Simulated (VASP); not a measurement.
# N (P1) in VASP: single point with PBE

Aim: the single point of N with PBE.

All numbers are computed with VASP 6.6.1; they aren't measurements. Logs are shortened: lines on timing, memory, paths and dates and some standing lists are left out, and cuts for length are marked.

## Step 1: The cell of the first run

The typed cell holds 8 atoms: a = 8.000 Å, b = 8.000 Å, c = 8.000 Å, α = 90.00°, β = 90.00°, γ = 90.00°.

## Step 2: Single point, PBE, collinear spin, ferromagnetic start

INCAR

```
SYSTEM = N
  ALGO = Normal
  EDIFF = 1E-6
  ENCUT = 600
  GGA = PE
  GGA_COMPAT = .False.
  ISIF = 2
  ISMEAR = 0
  ISPIN = 2
  LASPH = .True.
  LCHARG = .False.
  LORBIT = 11
  LREAL = .False.
  LWAVE = .False.
  MAGMOM = 3 3 3 3 3 3 3 3
  NBANDS = 34
  NELM = 200
  PREC = Accurate
  SIGMA = 0.05
```

KPOINTS

```
k-points
0
Gamma
  1 1 1
  0 0 0
```

POSCAR

```
N
1.0
    8.0000000000      0.0000000000      0.0000000000
    0.0000000000      8.0000000000      0.0000000000
    0.0000000000      0.0000000000      8.0000000000
N
8
Direct
    0.9979020000      0.0013590000      0.0008070000
    0.9990490000      0.0000760000      0.5004800000
    0.0001980000      0.5001780000      0.0013290000
    0.0020010000      0.5030690000      0.4997970000
    0.4985280000      0.0014100000      0.9993590000
    0.4983420000      0.0034360000      0.5017120000
    0.4992780000      0.4993450000      0.0008070000
    0.5003800000      0.5009230000      0.4997560000
```

Potentials or basis: VASP PAW PBE potentials, release 64 (N).

Started as:

```sh
$ cat potpaw_PBE.64/N/POTCAR > POTCAR
$ mpirun -np 1 vasp_gam > vasp.out
```

OUTCAR:

```text
SYSTEM = N
   EDIFF = 1E-6
   ENCUT = 600
   GGA = PE
   ISIF = 2
   ISMEAR = 0
   ISPIN = 2
   LASPH = .True.
   LORBIT = 11
   LREAL = .False.
   NELM = 200
   PREC = Accurate

 ion  position               nearest neighbor table
   1  0.998  0.001  0.001-
   2  0.999  0.000  0.500-
   3  0.000  0.500  0.001-
   4  0.002  0.503  0.500-
   5  0.499  0.001  0.999-
   6  0.498  0.003  0.502-
   7  0.499  0.499  0.001-
   8  0.500  0.501  0.500-

  LATTYP: Found a simple cubic cell.
 ALAT       =     8.0000000000

  Lattice vectors:

 A1 = (   8.0000000000,   0.0000000000,   0.0000000000)
 A2 = (   0.0000000000,   8.0000000000,   0.0000000000)
 A3 = (   0.0000000000,   0.0000000000,   8.0000000000)

Analysis of symmetry for initial positions (statically):
=====================================================================
 Subroutine PRICEL returns:
 Original cell was already a primitive cell.

 Routine SETGRP: Setting up the symmetry group for a
 simple cubic supercell.

 Subroutine GETGRP returns: Found  1 space group operations
 (whereof  1 operations were pure point group operations)
 out of a pool of 48 trial point group operations.

The static configuration has the point symmetry C_1 .

Analysis of symmetry for dynamics (positions and initial velocities):
=====================================================================
 Subroutine PRICEL returns:
 Original cell was already a primitive cell.

 Routine SETGRP: Setting up the symmetry group for a
 simple cubic supercell.

 Subroutine GETGRP returns: Found  1 space group operations
 (whereof  1 operations were pure point group operations)
 out of a pool of 48 trial point group operations.

The dynamic configuration has the point symmetry C_1 .

Analysis of structural, dynamic, and magnetic symmetry:
=====================================================================
 Subroutine PRICEL returns:
 Original cell was already a primitive cell.

 Routine SETGRP: Setting up the symmetry group for a
 simple cubic supercell.

 Subroutine GETGRP returns: Found  1 space group operations
 (whereof  1 operations were pure point group operations)
 out of a pool of 48 trial point group operations.

The overall configuration has the point symmetry C_1 .

 Subroutine INISYM returns: Found  1 space group operations
 (whereof  1 operations are pure point group operations),
 and found     1 'primitive' translations

----------------------------------------------------------------------------------------

                                     Primitive cell

  volume of cell :     512.0000

  direct lattice vectors                    reciprocal lattice vectors
     8.000000000  0.000000000  0.000000000     0.125000000  0.000000000  0.000000000
     0.000000000  8.000000000  0.000000000     0.000000000  0.125000000  0.000000000
     0.000000000  0.000000000  8.000000000     0.000000000  0.000000000  0.125000000

  length of vectors
     8.000000000  8.000000000  8.000000000     0.125000000  0.125000000  0.125000000

  position of ions in fractional coordinates (direct lattice)
     0.997902000  0.001359000  0.000807000
     0.999049000  0.000076000  0.500480000
     0.000198000  0.500178000  0.001329000
     0.002001000  0.503069000  0.499797000
     0.498528000  0.001410000  0.999359000
     0.498342000  0.003436000  0.501712000
     0.499278000  0.499345000  0.000807000
     0.500380000  0.500923000  0.499756000

  ion indices of the primitive-cell ions
   primitive index   ion index
                 1           1
                 2           2
                 3           3
                 4           4
                 5           5
                 6           6
                 7           7
                 8           8

----------------------------------------------------------------------------------------

 KPOINTS: k-points

Automatic generation of k-mesh.
 Grid dimensions read from file:
 generate k-points for:    1    1    1

 Generating k-lattice:

  Cartesian coordinates                     Fractional coordinates (reciprocal lattice)
     0.125000000  0.000000000  0.000000000     1.000000000  0.000000000  0.000000000
     0.000000000  0.125000000  0.000000000     0.000000000  1.000000000  0.000000000
     0.000000000  0.000000000  0.125000000     0.000000000  0.000000000  1.000000000

  Length of vectors
     0.125000000  0.125000000  0.125000000

  Shift w.r.t. Gamma in fractional coordinates (k-lattice)
     0.000000000  0.000000000  0.000000000

 Subroutine IBZKPT returns following result:
 ===========================================

 Found      1 irreducible k-points:

 Following reciprocal coordinates:
            Coordinates               Weight
  0.000000  0.000000  0.000000      1.000000
   k-points           NKPTS =      1   k-points in BZ     NKDIM =      1   number of bands    NBANDS=     34
   number of dos      NEDOS =    301   number of ions     NIONS =      8
   total plane-waves  NPLWV = 262144
   dimension x,y,z NGX =    64 NGY =   64 NGZ =   64
   dimension x,y,z NGXF=   128 NGYF=  128 NGZF=  128
   ions per type =               8
   NGX,Y,Z   is equivalent  to a cutoff of  13.30, 13.30, 13.30 a.u.
   NGXF,Y,Z  is equivalent  to a cutoff of  26.60, 26.60, 26.60 a.u.
 SYSTEM =  N
   PREC   = accura    normal or accurate (medium, high low for compatibility)
   ISTART =      0    job   : 0-new  1-cont  2-samecut
   ICHARG =      2    charge: 1-file 2-atom 10-const
   ISPIN  =      2    spin polarized calculation?
   LNONCOLLINEAR =      F non collinear calculations
   LSORBIT =      F    spin-orbit coupling
   LASPH  =      T    aspherical Exc in radial PAW
   ENCUT  =  600.0 eV  44.10 Ry    6.64 a.u.  15.98 15.98 15.98*2*pi/ulx,y,z
   NELM   =    200;   NELMIN=  2; NELMDL= -5     # of ELM steps
   EDIFF  = 0.1E-05   stopping-criterion for ELM
   LREAL  =      F    real-space projection
   EDIFFG = 0.1E-04   stopping-criterion for IOM
   NSW    =      0    number of steps for IOM
   IBRION =     -1    ionic relax: 0-MD 1-quasi-New 2-CG
   NFREE  =      0    steps in history (QN), initial steepest desc. (CG)
   ISIF   =      2    stress and relaxation
   ISYM   =      2    0-nonsym 1-usesym 2-fastsym
   POTIM  = 0.5000    time-step for ionic-motion
   TEBEG  =    0.0;   TEEND  =   0.0 temperature during run
   PSTRESS=    0.0 pullay stress
   NELECT =      40.0000    total number of electrons
   NUPDOWN=      -1.0000    fix difference up-down
   EMIN   =  10.00;   EMAX   =-10.00  energy-range for DOS
   EFERMI =   0.00;   METHOD = LEGACY
   ISMEAR =     0;   SIGMA  =   0.05  broadening in eV -4-tet -1-fermi 0-gaus
   EFERMI_NEDOS =   21; number of points for ismear=-14 and -15
   IALGO  =     38    algorithm
   IMIX   =      4    mixing-type and parameters
     AMIX     =   0.40;   BMIX     =  1.00
     AMIX_MAG =   1.60;   BMIX_MAG =  1.00
  volume/ion in A,a.u.               =      64.00       431.89
  Fermi-wavevector in a.u.,A,eV,Ry     =   0.699850  1.322524  6.663994  0.489790
  Thomas-Fermi vector in A             =   1.783842
   LORBIT       =     11    0 simple, 1 ext, 2 COOP (PROOUT), +10 PAW based schemes
   GGA     = PE    functional components
   LHFCALC =     F    Hartree Fock is set to
   AEXX    =    0.0000 exact exchange contribution
   IVDW    =     0    specifies the selected vdW correction
   LEPSILON=     F    determine dielectric tensor
   LRPA    =     F    only Hartree local field effects (RPA)
 spin polarized calculation
 Gauss-broadening in eV      SIGMA  =   0.05
  energy-cutoff  :      600.00
  volume of cell :      512.00
 maximum number of plane-waves:      8536
 NGX is ok and might be reduce to    64

 number of electron      40.0000006 magnetization      24.0000017

 Free energy of the ion-electron system (eV)
  ---------------------------------------------------
  ext. energy  EPLUGINS =         0.00000000
  ---------------------------------------------------
  free energy    TOTEN  =       -24.98269509 eV

  energy without entropy =      -24.98269509  energy(sigma->0) =      -24.98269509

 E-fermi :  -6.5127     XC(G=0):  -3.8110

 val. band max:       -6.7576088427   @ k =   0.0000   0.0000   0.0000
 cond. band min:      -3.3741763666   @ k =   0.0000   0.0000   0.0000
 fundamental gap:      3.3834324761
 Fermi energy:        -6.5126920288

 spin component 1

 k-point     1 :       0.0000    0.0000    0.0000
  band No.  band energies     occupation
      1     -18.6207      1.00000
      2     -18.5780      1.00000
      3     -18.5780      1.00000
      4     -18.5779      1.00000
      5     -18.5384      1.00000
      6     -18.5384      1.00000
[... 24 lines left out ...]
     31      -6.7576      1.00000
     32      -6.7576      1.00000
 Fermi energy:        -6.5126920288

 spin component 2

 k-point     1 :       0.0000    0.0000    0.0000
  band No.  band energies     occupation
      1     -14.0882      1.00000
      2     -14.0123      1.00000
      3     -14.0123      1.00000
      4     -14.0123      1.00000
      5     -13.9443      1.00000
      6     -13.9442      1.00000
[... 24 lines left out ...]
     31      -2.3726      0.00000
     32      -2.3726      0.00000
 [bands above 32 left out]

------------------------ aborting loop because EDIFF is reached ----------------------------------------

  FORCE on cell =-STRESS in cart. coord.  units (eV):
  Direction    XX          YY          ZZ          XY          YZ          ZX
  --------------------------------------------------------------------------------------
  -------------------------------------------------------------------------------------
  Total        0.1812956      0.1814588      0.1815726     -0.0000290      0.0000104     -0.0000381
  in kB        0.5673197      0.5678303      0.5681864     -0.0000907      0.0000325     -0.0001191
  external PRESSURE =       0.5677788 kB  Pullay stress =       0.0000000 kB

 VOLUME and BASIS-vectors are now :
 -----------------------------------------------------------------------------
  energy-cutoff  :      600.00
  volume of cell :      512.00
      direct lattice vectors                 reciprocal lattice vectors
     8.000000000  0.000000000  0.000000000     0.125000000  0.000000000  0.000000000
     0.000000000  8.000000000  0.000000000     0.000000000  0.125000000  0.000000000
     0.000000000  0.000000000  8.000000000     0.000000000  0.000000000  0.125000000

 POSITION                                       TOTAL-FORCE (eV/Angst)
 -----------------------------------------------------------------------------------
      7.98322      0.01087      0.00646        -0.000013     -0.000333     -0.000069
      7.99239      0.00061      4.00384        -0.000329      0.000583      0.000063
      0.00158      4.00142      0.01063        -0.000288      0.000235     -0.000441
      0.01601      4.02455      3.99838        -0.000284     -0.000516      0.000462
      3.98822      0.01128      7.99487        -0.000164     -0.000854      0.000576
      3.98674      0.02749      4.01370         0.000104     -0.000326     -0.000526
      3.99422      3.99476      0.00646         0.000281      0.000533     -0.000275
      4.00304      4.00738      3.99805         0.000693      0.000678      0.000210
 -----------------------------------------------------------------------------------
    total drift:                                0.000165     -0.000146     -0.000111

  FREE ENERGIE OF THE ION-ELECTRON SYSTEM (eV)
  ---------------------------------------------------
  free  energy   TOTEN  =       -24.9826950907 eV

  energy  without entropy=      -24.9826950907  energy(sigma->0) =      -24.98269509

 total charge

# of ion       s       p       d       tot
------------------------------------------
    1        1.360   1.908   0.000   3.267
    2        1.360   1.908   0.000   3.267
    3        1.360   1.908   0.000   3.267
    4        1.360   1.908   0.000   3.267
    5        1.360   1.908   0.000   3.267
    6        1.360   1.908   0.000   3.267
    7        1.360   1.908   0.000   3.267
    8        1.360   1.908   0.000   3.267
--------------------------------------------------
tot         10.879  15.260   0.000  26.139

 magnetization (x)

# of ion       s       p       d       tot
------------------------------------------
    1        0.040   1.908   0.000   1.947
    2        0.040   1.908   0.000   1.947
    3        0.040   1.908   0.000   1.947
    4        0.040   1.908   0.000   1.947
    5        0.040   1.908   0.000   1.947
    6        0.040   1.908   0.000   1.947
    7        0.040   1.908   0.000   1.947
    8        0.040   1.908   0.000   1.947
--------------------------------------------------
tot          0.319  15.260   0.000  15.579
```

Run time: 96 s. Hardware: 1 thread of Intel Xeon (Emerald Rapids), shared host; peak memory 0.7 GiB.

What came out:

```
Free energy                                           : -24.9827 eV
Pressure                                              : 0.1 GPa
Net moment                                            : 24.00 μB per cell
Site moments                                          : N +1.95 μB
Valence electrons inside the program's atomic spheres : N 3.27
```

Caveat: the k points lie up to 0.79 Å⁻¹ apart; the nearest neighbours stand farther apart than a usual bond.
